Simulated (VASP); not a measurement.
# Rb (P6_3/mmc) in VASP: further runs

Runs on Rb. Level: PBEsol. Tasks: single point, relaxation of cell and atoms.

Program: VASP 6.6.1. These are calculated values, not measurements. Logs are shortened: lines on timing, memory, paths and dates and some standing lists are left out, and cuts for length are marked.

**1. The cell of the first run**

The structure is hexagonal, space group P6_3/mmc (No. 194). Conventional cell: a = 4.423 Å, b = 4.423 Å, c = 14.370 Å, α = 90.00°, β = 90.00°, γ = 120.00°. Rb (site symmetry -3m) has 12 Rb at 4.41 to 4.42 Å within 5.8 Å. Rb (site symmetry -6m2) has 12 Rb at 4.41 to 4.42 Å within 5.8 Å.

This isn't the form of Rb at room conditions, which is bcc.

**2. Single point, PBEsol**

INCAR reads:

```
  PREC = Accurate
  ENCUT = 520
  EDIFF = 1E-6
  ISMEAR = 0
  SIGMA = 0.1
  LREAL = False
  LASPH = True
  NELM = 100
  ALGO = Fast
  ISIF = 2
  LWAVE = False
  LCHARG = True
  GGA = PS
  LELF = True
  LVHAR = True
  NBANDS = 26
```

KPOINTS reads:

```
Automatic mesh
0
Gamma
  12 12 4
```

POSCAR reads:

```
Rb
1.0
    4.4227141655      0.0000000000      0.0000000000
   -2.2113570827      3.8301828210      0.0000000000
    0.0000000000      0.0000000000     14.3697770424
Rb
4
Direct
    0.0000000000      0.0000000000      0.0000000000
    0.3333333333      0.6666666667      0.7500000000
    0.0000000000      0.0000000000      0.5000000000
    0.6666666667      0.3333333333      0.2500000000
```

Potentials or basis: VASP PAW PBE potentials, release 64 (Rb_sv).

The run is started by

```bash
$ cat potpaw_PBE.64/Rb_sv/POTCAR > POTCAR
$ mpirun -np 1 vasp_std > vasp.out
```

OUTCAR:

```text
PREC = Accurate
   ENCUT = 520
   EDIFF = 1E-6
   ISMEAR = 0
   LREAL = False
   LASPH = True
   NELM = 100
   ISIF = 2
   GGA = PS

 ion  position               nearest neighbor table
   1  0.000  0.000  0.000-   2 4.41   4 4.41   2 4.41   4 4.41   4 4.41   2 4.41
   2  0.333  0.667  0.750-   1 4.41   3 4.41   1 4.41   3 4.41   1 4.41   3 4.41
   3  0.000  0.000  0.500-   2 4.41   4 4.41   2 4.41   4 4.41   4 4.41   2 4.41
   4  0.667  0.333  0.250-   1 4.41   3 4.41   1 4.41   3 4.41   1 4.41   3 4.41

  LATTYP: Found a hexagonal cell.
 ALAT       =     4.4227141655
 C/A-ratio  =     3.2490856304

  Lattice vectors:

 A1 = (   4.4227141655,   0.0000000000,   0.0000000000)
 A2 = (  -2.2113570827,   3.8301828210,   0.0000000000)
 A3 = (   0.0000000000,   0.0000000000,  14.3697770424)

Analysis of symmetry for initial positions (statically):
=====================================================================
 Subroutine PRICEL returns:
 Original cell was already a primitive cell.

 Routine SETGRP: Setting up the symmetry group for a
 hexagonal supercell.

 Subroutine GETGRP returns: Found 24 space group operations
 (whereof 12 operations were pure point group operations)
 out of a pool of 24 trial point group operations.

The static configuration has the point symmetry D_3d.
 The point group associated with its full space group is D_6h.

Analysis of symmetry for dynamics (positions and initial velocities):
=====================================================================
 Subroutine PRICEL returns:
 Original cell was already a primitive cell.

 Routine SETGRP: Setting up the symmetry group for a
 hexagonal supercell.

 Subroutine GETGRP returns: Found 24 space group operations
 (whereof 12 operations were pure point group operations)
 out of a pool of 24 trial point group operations.

The dynamic configuration has the point symmetry D_3d.
 The point group associated with its full space group is D_6h.

 Subroutine INISYM returns: Found 24 space group operations
 (whereof 12 operations are pure point group operations),
 and found     1 'primitive' translations

----------------------------------------------------------------------------------------

                                     Primitive cell

  volume of cell :     243.4212

  direct lattice vectors                    reciprocal lattice vectors
     4.422714166  0.000000000  0.000000000     0.226105501  0.130542072  0.000000000
    -2.211357083  3.830182821  0.000000000     0.000000000  0.261084143  0.000000000
     0.000000000  0.000000000 14.369777042     0.000000000  0.000000000  0.069590502

  length of vectors
     4.422714166  4.422714165 14.369777042     0.261084143  0.261084143  0.069590502

  position of ions in fractional coordinates (direct lattice)
     0.000000000  0.000000000  0.000000000
     0.333333333  0.666666667  0.750000000
     0.000000000  0.000000000  0.500000000
     0.666666667  0.333333333  0.250000000

  ion indices of the primitive-cell ions
   primitive index   ion index
                 1           1
                 2           2
                 3           3
                 4           4

----------------------------------------------------------------------------------------

 KPOINTS: Automatic mesh

Automatic generation of k-mesh.
 Grid dimensions read from file:
 generate k-points for:   12   12    4

 Generating k-lattice:

  Cartesian coordinates                     Fractional coordinates (reciprocal lattice)
     0.018842125  0.010878506  0.000000000     0.083333333 -0.000000000  0.000000000
     0.000000000  0.021757012  0.000000000     0.000000000  0.083333333  0.000000000
     0.000000000  0.000000000  0.017397626     0.000000000  0.000000000  0.250000000

  Length of vectors
     0.021757012  0.021757012  0.017397626

  Shift w.r.t. Gamma in fractional coordinates (k-lattice)
     0.000000000  0.000000000  0.000000000

 Subroutine IBZKPT returns following result:
 ===========================================

 Found     57 irreducible k-points:

 Following reciprocal coordinates:
            Coordinates               Weight
  0.000000  0.000000  0.000000      1.000000
  0.083333  0.000000  0.000000      6.000000
  0.166667 -0.000000  0.000000      6.000000
  0.250000 -0.000000  0.000000      6.000000
  0.333333 -0.000000  0.000000      6.000000
  0.416667  0.000000  0.000000      6.000000
[... 16 lines left out ...]
  0.250000 -0.000000  0.250000     12.000000
  0.333333 -0.000000  0.250000     12.000000
 [... further k-points ...]
   k-points           NKPTS =     57   k-points in BZ     NKDIM =     57   number of bands    NBANDS=     26
   number of dos      NEDOS =    301   number of ions     NIONS =      4
   total plane-waves  NPLWV = 139968
   dimension x,y,z NGX =    36 NGY =   36 NGZ =  108
   dimension x,y,z NGXF=    72 NGYF=   72 NGZF=  216
   ions per type =               4
   NGX,Y,Z   is equivalent  to a cutoff of  13.53, 13.53, 12.49 a.u.
   NGXF,Y,Z  is equivalent  to a cutoff of  27.06, 27.06, 24.99 a.u.
 SYSTEM =  unknown system
   PREC   = accura    normal or accurate (medium, high low for compatibility)
   ISTART =      0    job   : 0-new  1-cont  2-samecut
   ICHARG =      2    charge: 1-file 2-atom 10-const
   ISPIN  =      1    spin polarized calculation?
   LNONCOLLINEAR =      F non collinear calculations
   LSORBIT =      F    spin-orbit coupling
   LASPH  =      T    aspherical Exc in radial PAW
   ENCUT  =  520.0 eV  38.22 Ry    6.18 a.u.   8.22  8.22 26.72*2*pi/ulx,y,z
   NELM   =    100;   NELMIN=  2; NELMDL= -5     # of ELM steps
   EDIFF  = 0.1E-05   stopping-criterion for ELM
   LREAL  =      F    real-space projection
[... 7 lines left out ...]
   TEBEG  =    0.0;   TEEND  =   0.0 temperature during run
   PSTRESS=    0.0 pullay stress
   NELECT =      36.0000    total number of electrons
   NUPDOWN=      -1.0000    fix difference up-down
   EMIN   =  10.00;   EMAX   =-10.00  energy-range for DOS
   EFERMI =   0.00;   METHOD = LEGACY
   ISMEAR =     0;   SIGMA  =   0.10  broadening in eV -4-tet -1-fermi 0-gaus
   EFERMI_NEDOS =   21; number of points for ismear=-14 and -15
   IALGO  =     68    algorithm
   IMIX   =      4    mixing-type and parameters
     AMIX     =   0.40;   BMIX     =  1.00
     AMIX_MAG =   1.60;   BMIX_MAG =  1.00
  volume/ion in A,a.u.               =      60.86       410.67
  Fermi-wavevector in a.u.,A,eV,Ry     =   0.865744  1.636019 10.197741  0.749513
  Thomas-Fermi vector in A             =   1.984032
   LORBIT       =      0    0 simple, 1 ext, 2 COOP (PROOUT), +10 PAW based schemes
   GGA     = PS    functional components
   LHFCALC =     F    Hartree Fock is set to
   AEXX    =    0.0000 exact exchange contribution
   IVDW    =     0    specifies the selected vdW correction
   LEPSILON=     F    determine dielectric tensor
   LRPA    =     F    only Hartree local field effects (RPA)
 non-spin polarized calculation
 RMM-DIIS sequential band-by-band and
 Gauss-broadening in eV      SIGMA  =   0.10
  energy-cutoff  :      520.00
  volume of cell :      243.42
 maximum number of plane-waves:      6588
 NGX is ok and might be reduce to    36

 number of electron      36.0000001 magnetization

 Free energy of the ion-electron system (eV)
  ---------------------------------------------------
  ext. energy  EPLUGINS =         0.00000000
  ---------------------------------------------------
  free energy    TOTEN  =        -3.62938572 eV

  energy without entropy =       -3.61255416  energy(sigma->0) =       -3.62096994

 E-fermi :   1.0345     XC(G=0):  -6.6350

 val. band max:        1.0344003682   @ k =   0.5000  -0.0000   0.0000
 cond. band min:       1.0481373689   @ k =   0.4167   0.0000   0.0000
 fundamental gap:      0.0137370008
 Fermi energy:         1.0345175980

 k-point     1 :       0.0000    0.0000    0.0000
  band No.  band energies     occupation
      1     -27.7015      2.00000
      2     -27.6892      2.00000
      3     -27.6883      2.00000
      4     -27.6759      2.00000
      5     -12.0195      2.00000
      6     -11.8442      2.00000
[... 18 lines left out ...]
     25       4.6857      0.00000
     26       4.7844      0.00000

 k-point     2 :       0.0833    0.0000    0.0000
  band No.  band energies     occupation
      1     -27.7000      2.00000
      2     -27.6881      2.00000
      3     -27.6872      2.00000
      4     -27.6752      2.00000
      5     -12.0113      2.00000
      6     -11.8466      2.00000
[... 18 lines left out ...]
     25       4.5437      0.00000
     26       4.6915      0.00000

 k-point     3 :       0.1667   -0.0000    0.0000
  band No.  band energies     occupation
      1     -27.6959      2.00000
      2     -27.6851      2.00000
      3     -27.6842      2.00000
      4     -27.6733      2.00000
      5     -11.9879      2.00000
      6     -11.8596      2.00000
[... 18 lines left out ...]
     25       4.0360      0.00000
     26       4.0722      0.00000

 k-point     4 :       0.2500   -0.0000    0.0000
  band No.  band energies     occupation
      1     -27.6901      2.00000
      2     -27.6810      2.00000
      3     -27.6802      2.00000
      4     -27.6710      2.00000
      5     -11.9548      2.00000
      6     -11.8967      2.00000
[... 18 lines left out ...]
     25       3.5324      0.00000
     26       3.5782      0.00000
[... 496 lines left out ...]
      1     -27.6951      2.00000
      2     -27.6890      2.00000
      3     -27.6803      2.00000
      4     -27.6742      2.00000
      5     -11.9782      2.00000
      6     -11.9086      2.00000
[... 18 lines left out ...]
     25       3.9790      0.00000
     26       4.1798      0.00000

 k-point    23 :       0.2500   -0.0000    0.2500
  band No.  band energies     occupation
      1     -27.6894      2.00000
      2     -27.6843      2.00000
      3     -27.6769      2.00000
      4     -27.6718      2.00000
      5     -11.9507      2.00000
      6     -11.9181      2.00000
[... 18 lines left out ...]
     25       3.6663      0.00000
     26       3.7060      0.00000

 k-point    24 :       0.3333   -0.0000    0.2500
  band No.  band energies     occupation
      1     -27.6833      2.00000
      2     -27.6794      2.00000
      3     -27.6737      2.00000
      4     -27.6697      2.00000
      5     -11.9567      2.00000
      6     -11.9343      2.00000
[... 18 lines left out ...]
     25       3.3658      0.00000
     26       3.5189      0.00000

 [... further k-points ...]

------------------------ aborting loop because EDIFF is reached ----------------------------------------

  FORCE on cell =-STRESS in cart. coord.  units (eV):
  Direction    XX          YY          ZZ          XY          YZ          ZX
  --------------------------------------------------------------------------------------
  -------------------------------------------------------------------------------------
  Total        3.0063868      3.0063868      2.9836945      0.0000000     -0.0000000      0.0000000
  in kB       19.7877782     19.7877782     19.6384192      0.0000000     -0.0000000      0.0000000
  external PRESSURE =      19.7379918 kB  Pullay stress =       0.0000000 kB

 VOLUME and BASIS-vectors are now :
 -----------------------------------------------------------------------------
  energy-cutoff  :      520.00
  volume of cell :      243.42
      direct lattice vectors                 reciprocal lattice vectors
     4.422714166  0.000000000  0.000000000     0.226105501  0.130542072  0.000000000
    -2.211357083  3.830182821  0.000000000     0.000000000  0.261084143  0.000000000
     0.000000000  0.000000000 14.369777042     0.000000000  0.000000000  0.069590502

 POSITION                                       TOTAL-FORCE (eV/Angst)
 -----------------------------------------------------------------------------------
      0.00000      0.00000      0.00000        -0.000000      0.000000     -0.000000
     -0.00000      2.55346     10.77733         0.000000     -0.000000      0.000000
      0.00000      0.00000      7.18489        -0.000000      0.000000     -0.000000
      2.21136      1.27673      3.59244        -0.000000      0.000000      0.000000
 -----------------------------------------------------------------------------------
    total drift:                               -0.000000      0.000000     -0.000000

  FREE ENERGIE OF THE ION-ELECTRON SYSTEM (eV)
  ---------------------------------------------------
  free  energy   TOTEN  =        -3.6293857240 eV

  energy  without entropy=       -3.6125541618  energy(sigma->0) =       -3.62096994
```

Wall time 8.9 min (1 thread of AMD EPYC 7R43 (Zen 3), shared host); peak memory 0.48 GiB.

Results:

| Property | Result |
| --- | --- |
| Free energy | -3.6294 eV |
| Pressure | 2.0 GPa |
| Band gap on the k mesh | zero (bands 18 and 19 overlap by 2.50 eV) |

Levels at points of the mesh, in eV from the Fermi level:
```tsv
k point	band 15	band 16	band 17	band 18	band 19	band 20	band 21	band 22
(0.00, 0.00, 0.00)	-12.69	-12.69	-2.55	-1.58	-1.58	0.00	1.09	2.48
(0.50, 0.00, 0.00)	-12.75	-12.74	0.00	0.20	0.30	0.37	1.07	1.34
(0.00, 0.00, 0.50)	-12.70	-12.70	-2.29	-2.29	-0.64	-0.64	1.63	1.63
(0.50, 0.00, 0.50)	-12.75	-12.75	0.09	0.09	0.34	0.34	1.14	1.14
```

Caveat: the PAW data sets were made with another functional, which shifts forces and pressure a little.

**3. Relaxation of cell and atoms, PBEsol, target pressure 40 GPa, at which the enthalpy is minimised**

This run uses another cell than the first one, of 24.44 Å³/atom.

INCAR reads:

```
PREC = Accurate ; ENCUT = 600
EDIFF = 1E-7 ; ISMEAR = 0
SIGMA = 0.1 ; LREAL = F
LASPH = T ; NELM = 60
ALGO = Fast ; ISIF = 3
LWAVE = F ; LCHARG = F
GGA = PS ; IBRION = 2
NSW = 70 ; EDIFFG = -0.008
PSTRESS = 400.0
```

KPOINTS is that of step 2.

POSCAR reads:

```
Rb
1.0
    3.2495384483      0.0000000000      0.0000000000
   -1.6247692241      2.8141828468      0.0000000000
    0.0000000000      0.0000000000     10.6913205176
Rb
4
Direct
    0.0000000000      0.0000000000      0.0000000000
    0.3333333333      0.6666666667      0.7500000000
    0.0000000000      0.0000000000      0.5000000000
    0.6666666667      0.3333333333      0.2500000000
```

Potentials or basis: VASP PAW PBE potentials, release 64 (Rb_sv).

The run is started by

```bash
$ cat potpaw_PBE.64/Rb_sv/POTCAR > POTCAR
$ mpirun -np 1 vasp_std > vasp.out
```

OUTCAR:

```text
PREC = Accurate
   ENCUT = 600
   EDIFF = 1E-7
   ISMEAR = 0
   LREAL = F
   LASPH = T
   NELM = 60
   ISIF = 3
   GGA = PS
   IBRION = 2
   NSW = 70
   EDIFFG = -0.008
   PSTRESS = 400.0

 ion  position               nearest neighbor table
   1  0.000  0.000  0.000-   2 3.27   4 3.27   2 3.27   4 3.27   4 3.27   2 3.27   4 4.61   2 4.61
                             2 4.61   4 4.61   2 4.61   4 4.61   3 5.35   3 5.35   2 5.64   4 5.64
   2  0.333  0.667  0.750-   1 3.27   3 3.27   1 3.27   3 3.27   1 3.27   3 3.27   1 4.61   3 4.61
                             1 4.61   3 4.61   1 4.61   3 4.61   1 5.64   3 5.64   1 5.64   3 5.64
   3  0.000  0.000  0.500-   2 3.27   4 3.27   2 3.27   4 3.27   4 3.27   2 3.27   4 4.61   2 4.61
                             2 4.61   4 4.61   2 4.61   4 4.61   1 5.35   1 5.35   2 5.64   4 5.64
   4  0.667  0.333  0.250-   1 3.27   3 3.27   1 3.27   3 3.27   1 3.27   3 3.27   1 4.61   3 4.61
                             1 4.61   3 4.61   1 4.61   3 4.61   1 5.64   3 5.64   1 5.64   3 5.64

  LATTYP: Found a hexagonal cell.
 ALAT       =     3.2495384483
[... 519 lines left out ...]
  energy without entropy =        8.49816443  energy(sigma->0) =        8.49365099

 E-fermi :   7.6166     XC(G=0): -11.4553

 val. band max:        7.6129395771   @ k =   0.5000   0.0000   0.5000
 cond. band min:       7.6447218198   @ k =   0.3333   0.0000   0.2500
 fundamental gap:      0.0317822427
 Fermi energy:         7.6165817118

 k-point     1 :       0.0000    0.0000    0.0000
  band No.  band energies     occupation
      1     -23.8842      2.00000
      2     -23.2088      2.00000
      3     -23.1660      2.00000
      4     -22.3283      2.00000
      5      -9.9925      2.00000
      6      -7.3740      2.00000
[... 589 lines left out ...]
     21       8.3242      0.00000
     22       9.1325      0.00000

 [... further k-points ...]

------------------------ aborting loop because EDIFF is reached ----------------------------------------

  FORCE on cell =-STRESS in cart. coord.  units (eV):
  Direction    XX          YY          ZZ          XY          YZ          ZX
  --------------------------------------------------------------------------------------
  -------------------------------------------------------------------------------------
  Total       18.5643241     18.5643241     18.5638736      0.0000000     -0.0000000      0.0000000
  in kB      400.0158605    400.0158605    400.0061523      0.0000000     -0.0000000      0.0000000
  external PRESSURE =       0.0126244 kB  Pullay stress =     400.0000000 kB
[... 23 lines left out ...]
  energy  without entropy=        8.4981644309  energy(sigma->0) =        8.49365099

  enthalpy is  TOTEN    =        27.0527256179 eV   P V=       18.5635880757

 reached required accuracy - stopping structural energy minimisation
```

CONTCAR:

```text
Rb
   1.00000000000000
     2.9740331606781951    0.0000000000423366   -0.0000000000000000
    -1.4870165802566719    2.5755882688185543    0.0000000000000000
    -0.0000000000000000    0.0000000000000000    9.7071171074283118
  Rb
     4
Direct
     0.0000000000000000    1.0000000000000000    0.0000000000000000
     0.3333333332999970    0.6666666667000030    0.7500000000000000
     0.0000000000000000    1.0000000000000000    0.5000000000000000
     0.6666666667000030    0.3333333332999970    0.2500000000000000

  0.00000000E+00  0.00000000E+00  0.00000000E+00
  0.00000000E+00  0.00000000E+00  0.00000000E+00
  0.00000000E+00  0.00000000E+00  0.00000000E+00
  0.00000000E+00  0.00000000E+00  0.00000000E+00
```

It took 27 min on 1 thread of AMD EPYC 7R43 (Zen 3), shared host; peak memory 0.31 GiB.

What came out:

```
Free energy                                                : 8.4891 eV
Relaxed volume                                             : 18.59 Å³/atom
Relaxed cell                                               : a = 2.974 Å, b = 2.974 Å, c = 9.707 Å, α = 90.00°, β = 90.00°, γ = 120.00°
Space group after relaxing (to 0.1 Å)                      : P6_3/mmc (No. 194)
Energy change on relaxing (the run minimises the enthalpy) : +1070.4 meV/atom
Ionic steps                                                : 9
Pressure after relaxing                                    : 40.0 GPa
```

Step by step:
| step | energy change (eV) | largest force (eV/Å) | pressure (GPa) | volume (Å³) |
| --- | --- | --- | --- | --- |
| 1 | 0.0000 | 0.0000 | 22.59 | 97.77 |
| 2 | 7.3305 | 0.0000 | 65.41 | 64.80 |
| 3 | 4.0459 | 0.0000 | 38.31 | 75.33 |
| 4 | 4.2379 | 0.0000 | 39.63 | 74.54 |
| 5 | 4.3435 | 0.0000 | 40.43 | 74.11 |
| 6 | 4.2183 | 0.0000 | 39.51 | 74.61 |
| 7 | 4.2584 | 0.0000 | 39.80 | 74.45 |
| 8 | 4.2768 | 0.0000 | 39.96 | 74.38 |
| 9 | 4.2818 | 0.0000 | 40.00 | 74.36 |

Final structure:
```xyz
4
Lattice="2.9740 0.0000 0.0000 -1.4870 2.5756 0.0000 0.0000 0.0000 9.7071" Properties=species:S:1:pos:R:3 pbc="T T T"
Rb   -1.4870    2.5756    0.0000
Rb    0.0000    1.7171    7.2803
Rb   -1.4870    2.5756    4.8536
Rb    1.4870    0.8585    2.4268
```

Caveat: the cell is relaxed towards a set pressure, so the run minimises the enthalpy, not the energy; the volume moved by over 15 % at a fixed basis, so the end points are rough; the highest band is partly filled, so the run has too few bands; the PAW data sets were made with another functional, which shifts forces and pressure a little.

(Part 1 of 2 ends here.)

The gap in the log of VASP goes by the Fermi energy; the results here count the filled bands.